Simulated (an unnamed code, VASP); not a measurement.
**Two plane-wave programs on YMg2O2**

```
CELL_PARAMETERS angstrom
-1.96448 1.96448 4.78824
1.96448 -1.96448 4.78824
1.96448 1.96448 -4.78824
ATOMIC_POSITIONS crystal
Y 0.00000 0.00000 0.00000
Mg 0.37800 0.37800 0.00000
Mg 0.62200 0.62200 0.00000
O 0.75000 0.25000 0.50000
O 0.25000 0.75000 0.50000
```

Change from the starting cell: species swapped into the ErSi2Ru2 type (I4/mmm, No. 139).

Alike in both runs: task relaxation of cell and atoms; functional PBE; k mesh 6 × 6 × 6; occupations gaussian, width 0.1 eV; no spin polarisation.

|  | VASP | unnamed code |
| --- | --- | --- |
| version | VASP 6.6.1 | unnamed code |
| potentials or method | VASP PAW PBE potentials, release 64 (Y_sv, Mg, O) | scalar-relativistic, plane waves, PAW |
| plane-wave cutoff (eV) | 600 | 420 |
| valence electrons in the cell | 27 | 43 |

|  | VASP | unnamed code | unnamed code less VASP |
| --- | --- | --- | --- |
| gap on the k mesh at the Fermi level, each at its own relaxed structure (eV) | none | none | - |
| relaxed volume (Å³/atom) | 14.35 | 14.44 | +0.084 |
| relaxed length of the cell vector where the two differ most in proportion (Å) | 5.485 | 5.508 | +0.0226 |

A gap of «none» marks a metal or a gap that the smearing closes. VASP's potentials hold 27 valence electrons a cell and the unnamed code's 43, so a difference there can come from the potentials and not from the codes.

The k mesh is coarse, so the values compare programs but aren't converged.

Run times:

- unnamed code: 27 s of wall time on 1 thread of an Arm Neoverse V2, started by `dft run input.yaml --threads 1 --pin off --max-ram 2560MiB --backend cpu --events-out ev --progress --plain --runs-dir out`.

Each run was timed once on a host shared with other jobs, which can slow it. The unnamed code's time covers its whole relaxation, of 7 steps. The unnamed code was a development build. These times show the scale of the cost.
